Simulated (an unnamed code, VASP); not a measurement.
**MoS2 in VASP and in the unnamed code**

File INCAR:

```
SYSTEM = MoS2
PREC = Accurate ; ENCUT = 400
EDIFF = 1E-6 ; ISMEAR = -1
SIGMA = 0.02 ; LREAL = .False.
LASPH = .True. ; NELM = 200
ALGO = Normal ; ISIF = 2
LWAVE = .False. ; LCHARG = .True.
ISPIN = 2 ; MAGMOM = 0 0 0
LORBIT = 11 ; LMAXMIX = 4
LDIPOL = .True. ; IDIPOL = 3
DIPOL = 0.5 0.5 0.299 ; GGA = PE
LELF = .True. ; LVHAR = .True.
LVACPOTAV = .True. ; NBANDS = 24
GGA_COMPAT = .False. ; NELMDL = -8
```

Contents of KPOINTS:

```
regular mesh
0
Gamma
  6 6 1
  0 0 0
```

File POSCAR:

```
MoS2
1.0
    3.2137650104      0.0000000000      0.0000000000
   -1.6068825052      2.7832021408      0.0000000000
    0.0000000000      0.0000000000     30.1028110312
Mo S
1 2
Direct
    0.0000000000      0.0000000000      0.2989754010
    0.3333333333      0.6666666667      0.3506585513
    0.6666666667      0.3333333333      0.2472922507
```

Input for the unnamed code:

```yaml
crystal:
  lattice:
    - [3.2137650104, 0.0, 0.0]
    - [-1.6068825052, 2.7832021408, 0.0]
    - [0.0, 0.0, 30.1028110312]
  atoms:
    - { symbol: Mo, position: [0.0, 0.0, 0.298975401] }
    - { symbol: S, position: [0.3333333333, 0.6666666667, 0.3506585513] }
    - { symbol: S, position: [0.6666666667, 0.3333333333, 0.2472922507] }
  periodic: [true, true, false]
kpoints:
  mp_grid: { grid: [6, 6, 1] }
hamiltonian:
  xc: pbe
scf:
  occupations: { method: fermi_dirac, width: 0.02 }
  n_extra_bands: 4
  max_iter: 86
output:
  forces: true
  stress: true
  eigenvalues: true
magnetization:
  spin_polarized: true
  initial_magnetization: 0.5
```

Alike in both runs: task single point; functional PBE; k mesh 6 × 6 × 1; occupations fermi-dirac, width 0.02 eV; collinear spin.

|  | VASP | unnamed code |
| --- | --- | --- |
| version | VASP 6.6.1 | unnamed code |
| potentials or method | VASP PAW PBE potentials, release 64 (Mo_sv, S) | plane waves |
| plane-wave cutoff (eV) | 400 | 420 |
| valence electrons in the cell | 26 | 26 |

|  | VASP | unnamed code | unnamed code less VASP |
| --- | --- | --- | --- |
| gap on the k mesh at the Fermi level (eV) | none | none | - |
| rms of the force components (eV/Å) | 0.106 | 0.109 | +0.0022 |

Atom by atom the forces differ by 0.002 eV/Å (rms over components). A gap of «none» marks a metal or a gap that the smearing closes. The functional is the same, so the differences come from potentials, cutoffs and numerics. The unnamed code's warnings: filled band counts differ across k points, moment headroom below auto, seeded moment not kept.

The k mesh is coarse, so the values compare programs but aren't converged.

How long it took:

|  | VASP | unnamed code |
| --- | --- | --- |
| wall time | not given | 2.8 s |
| run on | 1 core | 4 threads |
| processor | Intel Xeon 8259CL | Arm Neoverse V1 |
| launch command | `mpirun -np 1 vasp_std > vasp.out` | `dft run input.yaml --threads 4 --pin off --max-ram 4608MiB --backend cpu --events-out ev --progress --plain --runs-dir out` |

Each time is that of a single run on a host shared with other jobs, which can slow it. A run may also have computed things that aren't shown. The unnamed code was a development build. These times show the scale of the cost.
